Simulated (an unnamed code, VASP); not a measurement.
One calculation of InP, two programs

```
CELL_PARAMETERS angstrom
0.00000 2.60331 3.12297
3.12297 0.00000 3.12297
3.12297 2.60331 0.00000
ATOMIC_POSITIONS crystal
In 0.00000 0.00000 0.00000
P 0.75000 0.75000 0.75000
```

Alike in both runs: task single point; functional LDA; k mesh 12 × 12 × 12; occupations gaussian, width 0.05 eV; no spin polarisation.

|  | VASP | unnamed code |
| --- | --- | --- |
| version | VASP 6.6.1 | unnamed code |
| potentials or method | VASP PAW LDA potentials, release 64 (In_d, P), cutoff 520 eV | scalar-relativistic, plane waves, PAW |
| valence electrons in the cell | 18 | 18 |

|  | VASP | unnamed code | unnamed code less VASP |
| --- | --- | --- | --- |
| gap on the k mesh at the Fermi level (eV) | 0.07 | 0.10 | +0.032 |
| least direct gap on the mesh (eV) | 0.07 | 0.10 | +0.032 |
| pressure (GPa) | -2.5 | -2.5 | -0.01 |
| traceless stress, the component that is largest in VASP (GPa) | 3.79 | 3.80 | +0.007 |

LDA's correlation is that of Perdew and Zunger in VASP and of Perdew and Wang (1992) in the unnamed code.

How long it took:

- unnamed code: 5.5 s of wall time on 1 thread of an Intel Xeon 6975P-C (Granite Rapids), started by `dft run input.yaml --threads 1 --pin off --max-ram 2048MiB --backend cpu --events-out ev --progress --plain --runs-dir out`.

Each time is that of a single run on a host shared with other jobs, which can slow it. A time includes anything else that the run computed. The unnamed code was a development build.
